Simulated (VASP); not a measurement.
Input of a VASP 6.6.1 run:

INCAR

```
PREC = Accurate
ENCUT = 600
EDIFF = 1E-6
ISMEAR = -1
SIGMA = 0.02
LREAL = False
LASPH = True
NELM = 60
ALGO = Normal
ISIF = 3
LWAVE = False
LCHARG = False
IBRION = 2
NSW = 80
EDIFFG = -0.005
```

KPOINTS

```
Automatic mesh
0
Gamma
  12 12 4
```

POSCAR

```
CuF
1.0
    3.5358154456      0.0000000000      0.0000000000
   -1.7679077228      3.0621059989      0.0000000000
    0.0000000000      0.0000000000      5.5153185652
Cu F
2 2
Direct
    0.3333333333      0.6666666667      0.2500000000
    0.6666666667      0.3333333333      0.7500000000
    0.6666666667      0.3333333333      0.2500000000
    0.3333333333      0.6666666667      0.7500000000
```

Potentials or basis: VASP PAW LDA potentials, release 64 (Cu, F).

Command:

```bash
$ cat potpaw_LDA.64/Cu/POTCAR potpaw_LDA.64/F/POTCAR > POTCAR
$ mpirun -np 1 vasp_std > vasp.out
```

**Question.** Estimate the relaxed volume.

**Answer.** 12.52 Å³/atom.

**Question.** What does it give for the space group after relaxing (to 0.1 Å)?

**Answer.** P6_3/mmc (No. 194).

**Question.** What does it give for the relaxed cell?

**Answer.** a = 3.447 Å, b = 3.447 Å, c = 4.869 Å, α = 90.00°, β = 90.00°, γ = 120.00°.

The path:
```tsv
step	energy change (eV)	largest force (eV/Å)	pressure (GPa)	volume (Å³)
1	0.0000	0.0000	-8.31	59.71
2	-0.1963	0.0000	-0.30	53.26
3	-0.1964	0.0000	-0.43	53.36
4	-0.2132	0.0000	-0.29	52.76
5	-0.2509	0.0000	0.35	50.93
6	-0.2117	0.0000	4.94	47.12
7	-0.2596	0.0000	1.15	49.93
8	-0.2601	0.0000	1.37	49.64
9	-0.2594	0.0000	-1.58	50.85
10	-0.2639	0.0000	-0.10	50.21
11	-0.2639	0.0000	-0.02	50.20
12	-0.2640	0.0000	-0.08	50.17
13	-0.2640	0.0000	-0.05	50.09
```

Caveat: the volume moved by over 15 % at a fixed basis, so the end points are rough.

Time and hardware: the LDA cell relaxation behind this (4 atoms in its input) took 5.9 min of wall time on one MPI rank of Intel Xeon 6975P-C (Granite Rapids). The host was shared, so the time is rough.
